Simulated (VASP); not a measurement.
Runs of VASP 6.6.1 on Zn2C. The structure is that of space group Fm-3m (No. 225), or close to it. The cells are those of the table. 

```tsv
level	cell	cutoff (eV)	gap on the mesh (eV)	pressure (GPa)
r2SCAN	a = 3.646, b = 3.646, c = 3.677 Å, angles 59.7, 59.7, 59.4°, 3 atoms	660	0.10	0.5
PBE	a = 3.646, b = 3.646, c = 3.677 Å, angles 59.7, 59.7, 59.4°, 3 atoms	600	(a)	4.9
PBE	a = 3.642 Å, angles 60.3°, 3 atoms	600	0.01	(b)
r2SCAN	a = 3.642 Å, angles 60.3°, 3 atoms	660	0.10	0.0
```

Alike in all rows: task single point; potentials or basis VASP PAW PBE potentials, release 64 (C, Zn); no spin polarisation; k mesh 8 × 8 × 8; smearing fermi-dirac 0.02 eV.

Q: Fill in the values left out.

A: (a) 0.03; (b) 4.3.

Caveats: the structure was generated, so it needn't be the stable form of Zn2C; the PAW data sets were made with another functional, which shifts forces and pressure a little (at least some runs); the cell stands under pressure (at least some runs); the smearing spreads over this small gap (at least some runs).

Wall time of the runs with 3 atoms in the input: PBE single point (2 runs), 53 to 77 s each; r2SCAN single point (2 runs), 2.6 to 3.9 min each. They ran on one MPI rank of Intel Xeon 8259CL. Launch command: `mpirun -np 1 vasp_std > vasp.out`. Each time covers all that its run computed. The hosts were shared with other jobs.
